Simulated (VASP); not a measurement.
Crystal: ZnS.

```xyz
4
Lattice="3.8212 0.0000 0.0000 -1.9106 3.3093 0.0000 0.0000 0.0000 6.2400" Properties=species:S:1:pos:R:3 pbc="T T T"
Zn    0.0000    0.0000    0.0000
Zn    0.0000    2.2062    3.1200
S     0.0000    0.0000    2.3400
S     0.0000    2.2062    5.4600
```

* Program: VASP 6.6.1
* Task: relaxation of cell and atoms
* Functional: PBE
* Potentials or basis: VASP PAW PBE potentials, release 64 (Zn, S)
* Cutoff: 600 eV
* k mesh: 12 × 12 × 6
* Occupations: gaussian, width 0.02 eV
* Spin: no spin polarisation

At the start: pressure 1.8 GPa; volume 19.73 Å³/atom.

Problem. Where does the relaxation end?

Solution. Over 10 steps the energy falls by 2.9 meV/atom and the volume is 20.23 Å³/atom (+2.5 %); space group P6_3mc (No. 186, to 0.1 Å) before and after.

The path:
| step | energy change (eV) | largest force (eV/Å) | pressure (GPa) | volume (Å³) |
| --- | --- | --- | --- | --- |
| 1 | 0.0000 | 0.0057 | 1.83 | 78.91 |
| 2 | -0.0105 | 0.0105 | -0.54 | 81.51 |
| 3 | -0.0114 | 0.0075 | -0.01 | 80.90 |
| 4 | -0.0114 | 0.0077 | -0.04 | 80.94 |
| 5 | -0.0114 | 0.0080 | 0.07 | 80.88 |
| 6 | -0.0114 | 0.0084 | 0.01 | 80.89 |
| 7 | -0.0114 | 0.0056 | -0.01 | 80.90 |
| 8 | -0.0115 | 0.0016 | -0.04 | 80.93 |
| 9 | -0.0115 | 0.0004 | 0.05 | 80.89 |
| 10 | -0.0115 | 0.0005 | -0.02 | 80.91 |

Final structure:
```
CELL_PARAMETERS angstrom
3.84809 0.00000 0.00000
-1.92405 3.33255 0.00000
0.00000 0.00000 6.30917
ATOMIC_POSITIONS crystal
Zn 0.00000 0.00000 0.00021
Zn 0.33333 0.66667 0.50021
S 0.00000 0.00000 0.37479
S 0.33333 0.66667 0.87479
```

Run time: the PBE cell relaxation behind this (4 atoms in its input) took 7.4 min (wall time) on one MPI rank of Intel Xeon Platinum 8259CL (Skylake/Cascade Lake). The command was `mpirun -np 1 vasp_std > vasp.out`. The host was shared with other jobs, which can slow a run.
